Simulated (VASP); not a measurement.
A run of VASP 6.6.1 is set up as follows.

POSCAR

```
AlN
1.0
    2.9800682939      0.0000000000      0.0000000000
   -1.4900341470      2.5808148476      0.0000000000
    0.0000000000      0.0000000000     24.6000000000
Al N
1 1
Direct
    0.3333333333      0.6666666667      0.3333333333
    0.6666666667      0.3333333333      0.3333333333
```

Contents of INCAR.step1:

```
SYSTEM = AlN
PREC = Accurate ; ENCUT = 580
ISMEAR = 0 ; SIGMA = 0.01
LREAL = .False. ; LASPH = .True.
NELM = 120 ; LDIPOL = .True.
IDIPOL = 3 ; DIPOL = 0.5 0.5 0.333
NBANDS = 11 ; GGA = PE
ALGO = Normal ; EDIFF = 1E-5
LWAVE = .True. ; LCHARG = .False.
GGA_COMPAT = .False. ; NELMDL = -8
```

File INCAR.step2:

```
SYSTEM = AlN
PREC = Accurate ; ENCUT = 580
EDIFF = 1E-6 ; ISMEAR = 0
SIGMA = 0.01 ; LREAL = .False.
LASPH = .True. ; NELM = 120
ALGO = Normal ; ISIF = 2
LWAVE = .False. ; LCHARG = .False.
LDIPOL = .True. ; IDIPOL = 3
DIPOL = 0.5 0.5 0.333 ; METAGGA = R2SCAN
LMIXTAU = .True. ; NBANDS = 11
ISTART = 1 ; GGA_COMPAT = .False.
```

The input KPOINTS:

```
Automatic mesh
0
Gamma
  12 12 1
  0 0 0
```

Potentials or basis: VASP PAW PBE potentials, release 64 (Al, N).

Run with:

```bash
$ cat potpaw_PBE.64/Al/POTCAR potpaw_PBE.64/N/POTCAR > POTCAR
$ cp INCAR.step1 INCAR
$ mpirun -np 1 vasp_std > vasp.out
$ cp INCAR.step2 INCAR
$ mpirun -np 1 vasp_std > vasp.out
```

Task: Predict the band gap on the k mesh.

Result: 3.76 eV (least direct gap 4.30 eV).

Caveat: the cell differs from its parent crystal (strain -4.0%).

Time and hardware: the r2SCAN single point behind this (2 atoms in its input) took 4.5 min (wall time) on one MPI rank of Intel Xeon 8481C. The host was shared with other jobs.
